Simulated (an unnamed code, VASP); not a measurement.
**Two plane-wave programs on BiTe**

```
CELL_PARAMETERS angstrom
4.57254 0.00000 0.00000
-2.28627 3.95994 0.00000
0.00000 0.00000 24.33366
ATOMIC_POSITIONS crystal
Te 0.33333 0.66667 0.31900
Te 0.00000 0.00000 0.46703
Te 0.66667 0.33333 0.61327
Bi 0.66667 0.33333 0.38304
Bi 0.33333 0.66667 0.53734
Bi 0.00000 0.00000 0.68032
```

Alike in both runs: functional r2SCAN; k mesh 9 × 9 × 1; occupations gaussian, width 0.1 eV; no spin polarisation.

The unnamed code relaxed the structure, and its values are those at the end. VASP's run is a single point on that final structure, the one shown.

```csv
,VASP,unnamed code
version,VASP 6.6.1,unnamed code
potentials or method,"VASP PAW PBE potentials, release 64 (Te, Bi_d)","scalar-relativistic, plane waves, PAW"
plane-wave cutoff (eV),520,500
valence electrons in the cell,63,93
```

|  | VASP | unnamed code | unnamed code less VASP |
| --- | --- | --- | --- |
| gap on the k mesh at the Fermi level (eV) | none | none | - |
| rms of the force components (eV/Å) | 0.004 | 0.004 | 0.0000 |

VASP's potentials were made for PBE, not for r2SCAN. A gap of «none» marks a metal or a gap that the smearing closes. VASP's potentials hold 63 valence electrons a cell and the unnamed code's 93, so a difference there can come from the potentials and not from the codes. The unnamed code's warnings: xc potential rough in thin density.

Neither program's run includes spin-orbit coupling.

Time and hardware:

|  | unnamed code | VASP |
| --- | --- | --- |
| wall time | 11 min | not given |
| run on | 1 thread | 1 core |
| processor | Intel Xeon at 2.7 GHz | Intel Xeon Platinum 8259CL (Skylake/Cascade Lake) |
| launch command | `dft run input.yaml --threads 1 --pin off --max-ram 2560MiB --backend cpu --events-out ev --progress --plain --runs-dir out` | `mpirun -np 1 vasp_std > vasp.out` |

Each run was timed once on a shared host, so it is rough. The unnamed code's time covers its whole relaxation, of 9 steps. The unnamed code was a development build.
